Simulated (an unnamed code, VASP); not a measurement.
## One calculation of Ge, two programs

```
CELL_PARAMETERS angstrom
-3.57375 3.57375 3.57375
3.57375 -3.57375 3.57375
3.57375 3.57375 -3.57375
ATOMIC_POSITIONS crystal
Ge 0.50000 0.00000 0.79584
Ge 0.79584 0.50000 0.00000
Ge 0.00000 0.79584 0.50000
Ge 0.70416 0.70416 0.70416
Ge 0.50000 0.00000 0.20416
Ge 0.20416 0.50000 0.00000
Ge 0.00000 0.20416 0.50000
Ge 0.29584 0.29584 0.29584
```

Change from the starting cell: strain +0.030 along x and y, +0.030 along z, atoms carried along.

Alike in both runs: task single point; functional PBEsol; k mesh 8 × 8 × 8; occupations gaussian, width 0.15 eV; no spin polarisation.

|  | VASP | unnamed code |
| --- | --- | --- |
| version | VASP 6.6.1 | unnamed code |
| potentials or method | VASP PAW PBE potentials, release 64 (Ge_d) | scalar-relativistic, plane waves, PAW |
| plane-wave cutoff (eV) | 520 | 420 |
| valence electrons in the cell | 112 | 112 |

```tsv
	VASP	unnamed code	unnamed code less VASP
gap on the k mesh at the Fermi level (eV)	none	none	-
pressure (GPa)	-5.2	-5.1	+0.06
rms of the force components (eV/Å)	0.129	0.127	-0.0016
```

VASP's potentials were made for PBE, not for PBEsol. Atom by atom the forces differ by 0.002 eV/Å (rms over components). A gap of «none» marks a metal or a gap that the smearing closes. With one functional, cell and mesh, what is left measures potentials, basis and numerics.

Time and hardware:

- unnamed code: 3.9 s of wall time on 2 threads of an AMD EPYC 9R45 (Zen 5), started by `dft run input.yaml --threads 2 --pin off --max-ram 5120MiB --backend cpu --events-out ev --progress --plain --runs-dir out`.

Each run was timed once on a host shared with other jobs, which can slow it. A run may also have computed things that aren't shown. The unnamed code was a development build. These times show the scale of the cost.
